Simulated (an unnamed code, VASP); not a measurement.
**AlN: VASP beside the unnamed code**

```
CELL_PARAMETERS angstrom
3.10670 0.00000 0.00000
-1.55335 2.69048 0.00000
0.00000 0.00000 4.97852
ATOMIC_POSITIONS crystal
Al 0.33333 0.66667 0.99920
Al 0.66667 0.33333 0.49920
N 0.33333 0.66667 0.38080
N 0.66667 0.33333 0.88080
```

Alike in both runs: functional r2SCAN; k mesh 14 × 14 × 8; occupations fermi-dirac, width 0.1 eV; no spin polarisation.

The unnamed code relaxed the structure, and its values are those at the end. VASP's run is a single point on that final structure, the one shown.

|  | VASP | unnamed code |
| --- | --- | --- |
| version | VASP 6.6.1 | unnamed code |
| potentials or method | VASP PAW PBE potentials, release 64 (Al, N) | PAW with the unnamed code's default frozen-core files, scalar-relativistic |
| plane-wave cutoff (eV) | 520 | 500 |
| valence electrons in the cell | 16 | 16 |

The unnamed code gave:

| Quantity | Value |
| --- | --- |
| pressure (GPa) | 0.0 |

Question: Estimate VASP's values.

Answer: Pressure (GPa): -0.4.

VASP's potentials were made for PBE, not for r2SCAN. The functional is the same, so the differences come from potentials, cutoffs and numerics.

How long it took:

- unnamed code: 19 s of wall time on 2 threads of an AMD EPYC 7R43 (Zen 3), started by `dft run input.yaml --threads 2 --pin off --max-ram 6144MiB --backend cpu --events-out ev --progress --plain --runs-dir out`.

Each run was timed once on a host shared with other jobs, which can slow it. The unnamed code's time covers its whole relaxation, of 5 steps. The unnamed code was a development build.
